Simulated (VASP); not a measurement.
KTaO3: single point with PBEsol

Crystal: KTaO3.

```
CELL_PARAMETERS angstrom
3.98538 0.00000 0.00000
0.00000 3.98538 0.00000
0.00000 0.00000 3.98538
ATOMIC_POSITIONS crystal
K 0.50000 0.50000 0.50000
Ta 0.00000 0.00000 0.00000
O 0.50000 0.00000 0.00000
O 0.00000 0.50000 0.00000
O 0.00000 0.00000 0.50000
```

```json
{
 "Program": "VASP 6.6.1",
 "Task": "single point",
 "Functional": "PBEsol",
 "Potentials or basis": "VASP PAW PBE potentials, release 64 (K_sv, Ta_pv, O)",
 "Cutoff": "600 eV",
 "k mesh": "8 × 8 × 8",
 "Occupations": "gaussian, width 0.02 eV",
 "Spin": "non-collinear spin, zero start, spin-orbit coupling",
 "Starting moments": "[[0.0, 0.0, 0.0], [0.0, 0.0, 0.0], [0.0, 0.0, 0.0], [0.0, 0.0, 0.0], [0.0, 0.0, 0.0]] μB",
 "Dipole correction": "no",
 "Further INCAR settings": "ALGO = Normal; EDIFF = 1e-06; NBANDS = 53"
}
```

| Item | Value |
| --- | --- |
| Pressure | 0.8 GPa |
| Net moment | 0.00 μB per cell |
| Valence electrons inside the program's atomic spheres | K 7.60; Ta 8.80; O 5.06 |

Moments on the atoms (μB; x, y, z):
```
K   0.00 0.00 0.00
Ta  0.00 0.00 0.00
O   0.00 0.00 0.00
O   0.00 0.00 0.00
O   0.00 0.00 0.00
```

Wall time 6.2 min on 1 thread of Oxide Virtual Turin-like Processor, with other jobs on the host, peak memory 0.41 GiB.

Caveat: the PAW data sets were made with another functional, which shifts forces and pressure a little.
